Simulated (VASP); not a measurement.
Wanted: the native input for a VASP 6.6.1 run.

```yaml
Task: single point
Functional: r2SCAN
Potentials_or_basis: VASP PAW PBE potentials, release 64 (Zn, Sb)
Cutoff: 520 eV
k_mesh: 4 × 4 × 4
Occupations: fermi-dirac, width 0.02 eV
Spin: no spin polarisation
Dipole_correction: no
Further_INCAR_settings: LREAL = Auto; ALGO = Normal; EDIFF = 1e-07; NBANDS = 82
```

The system is ZnSb.

```
CELL_PARAMETERS angstrom
6.22244 0.00000 0.00000
0.00000 7.73105 0.00000
0.00000 0.00000 8.13928
ATOMIC_POSITIONS crystal
Zn 0.46327 0.10408 0.87330
Zn 0.03673 0.89592 0.37330
Zn 0.96327 0.39592 0.12670
Zn 0.53673 0.60408 0.62670
Zn 0.53673 0.89592 0.12670
Zn 0.96327 0.10408 0.62670
Zn 0.03673 0.60408 0.87330
Zn 0.46327 0.39592 0.37330
Sb 0.14138 0.08332 0.10867
Sb 0.35862 0.91668 0.60867
Sb 0.64138 0.41668 0.89133
Sb 0.85862 0.58332 0.39133
Sb 0.85862 0.91668 0.89133
Sb 0.64138 0.08332 0.39133
Sb 0.35862 0.58332 0.10867
Sb 0.14138 0.41668 0.60867
```

The input as run:

POSCAR

```
ZnSb
1.0
    6.2224381570      0.0000000000      0.0000000000
    0.0000000000      7.7310473572      0.0000000000
    0.0000000000      0.0000000000      8.1392764006
Zn Sb
8 8
Direct
    0.4632650973      0.1040764763      0.8732983351
    0.0367349027      0.8959235237      0.3732983351
    0.9632650973      0.3959235237      0.1267016649
    0.5367349027      0.6040764763      0.6267016649
    0.5367349027      0.8959235237      0.1267016649
    0.9632650973      0.1040764763      0.6267016649
    0.0367349027      0.6040764763      0.8732983351
    0.4632650973      0.3959235237      0.3732983351
    0.1413787227      0.0833164468      0.1086662272
    0.3586212773      0.9166835532      0.6086662272
    0.6413787227      0.4166835532      0.8913337728
    0.8586212773      0.5833164468      0.3913337728
    0.8586212773      0.9166835532      0.8913337728
    0.6413787227      0.0833164468      0.3913337728
    0.3586212773      0.5833164468      0.1086662272
    0.1413787227      0.4166835532      0.6086662272
```

INCAR.step1

```
  PREC = Accurate
  ENCUT = 520
  ISMEAR = -1
  SIGMA = 0.02
  LREAL = Auto
  LASPH = True
  NELM = 100
  NBANDS = 82
  GGA = PE
  ALGO = Normal
  EDIFF = 1E-4
  LWAVE = True
  LCHARG = False
  KPAR = 4
```

INCAR.step2

```
  PREC = Accurate
  ENCUT = 520
  EDIFF = 1E-7
  ISMEAR = -1
  SIGMA = 0.02
  LREAL = Auto
  LASPH = True
  NELM = 100
  ALGO = Normal
  ISIF = 2
  LWAVE = False
  LCHARG = False
  METAGGA = R2SCAN
  LMIXTAU = True
  NBANDS = 82
  ISTART = 1
  KPAR = 4
```

KPOINTS

```
Automatic mesh
0
Gamma
  4 4 4
```

Potentials or basis: VASP PAW PBE potentials, release 64 (Zn, Sb).

The run is started by

```console
$ cat potpaw_PBE.64/Zn/POTCAR potpaw_PBE.64/Sb/POTCAR > POTCAR
$ cp INCAR.step1 INCAR
$ mpirun -np 4 vasp_std > vasp.out
$ cp INCAR.step2 INCAR
$ mpirun -np 4 vasp_std > vasp.out
```

It gave:

```yaml
Pressure: 0.1 GPa
Largest_force: 0.029 eV/Å
Band_gap_on_the_k_mesh: 0.64 eV (least direct gap 0.71 eV)
```

Caveat: the PAW data sets were made with another functional, which shifts forces and pressure a little; spin-orbit coupling is left out, which moves the levels of the heavy elements.

Run time: 12 min on 4 MPI ranks on Intel(R) Xeon(R) Platinum 8559C (Emerald Rapids), on a shared host, peak memory 0.83 GiB a rank.
